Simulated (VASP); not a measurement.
Set up this calculation in VASP 6.6.1, as the native input.

```yaml
Task: relaxation of shape and atoms at fixed volume
Functional: PBEsol
Potentials_or_basis: VASP PAW PBE potentials, release 64 (Al, Cr_pv, C)
Cutoff: 600 eV
k_mesh: 12 × 12 × 4
Occupations: gaussian, width 0.1 eV
Spin: no spin polarisation
Dipole_correction: no
Further_INCAR_settings: ALGO = Fast; EDIFF = 1e-06; IBRION = 2; EDIFFG = -0.01; NSW = 50; ISIF = 4
```

The structure of AlCr2C lies in POSCAR:

```
AlCr2C
1.0
    2.8414517614      0.0000000000      0.0000000000
   -1.4207258807      2.4607694090      0.0000000000
    0.0000000000      0.0000000000     12.7074850257
Al Cr C
2 4 2
Direct
    0.6666666667      0.3333333333      0.2500000000
    0.3333333333      0.6666666667      0.7500000000
    0.3333333333      0.6666666667      0.4156140080
    0.6666666667      0.3333333333      0.9156140080
    0.6666666667      0.3333333333      0.5843859920
    0.3333333333      0.6666666667      0.0843859920
    0.0000000000      0.0000000000      0.5000000000
    0.0000000000      0.0000000000      0.0000000000
```

One way to write it, as run:

INCAR

```
SYSTEM = AlCr2C
PREC = Accurate ; ENCUT = 600
EDIFF = 1E-6 ; ISMEAR = 0
SIGMA = 0.1 ; LREAL = .FALSE.
LASPH = .TRUE. ; NELM = 80
ALGO = Fast ; ISIF = 4
LWAVE = .FALSE. ; LCHARG = .FALSE.
GGA = PS ; IBRION = 2
NSW = 50 ; EDIFFG = -0.01
```

KPOINTS

```
regular mesh
0
G
  12 12 4
  0 0 0
```

Potentials or basis: VASP PAW PBE potentials, release 64 (Al, Cr_pv, C).

The run is started by

```bash
$ cat potpaw_PBE.64/Al/POTCAR potpaw_PBE.64/Cr_pv/POTCAR potpaw_PBE.64/C/POTCAR > POTCAR
$ mpirun -np 1 vasp_std > vasp.out
```

It gave:

```yaml
Energy_gained_by_relaxing: 1.1 meV/atom
Ionic_steps: 3
Pressure_after_relaxing: -5.6 GPa
Band_gap_on_the_k_mesh: zero (bands 31 and 32 overlap by 0.86 eV)
```

Caveat: the PAW data sets were made with another functional, which shifts forces and pressure a little; the run has no spin polarisation.

Run time: 23 min on 1 thread of Oxide Virtual Turin-like Processor, with other jobs on the host, peak memory 0.34 GiB.
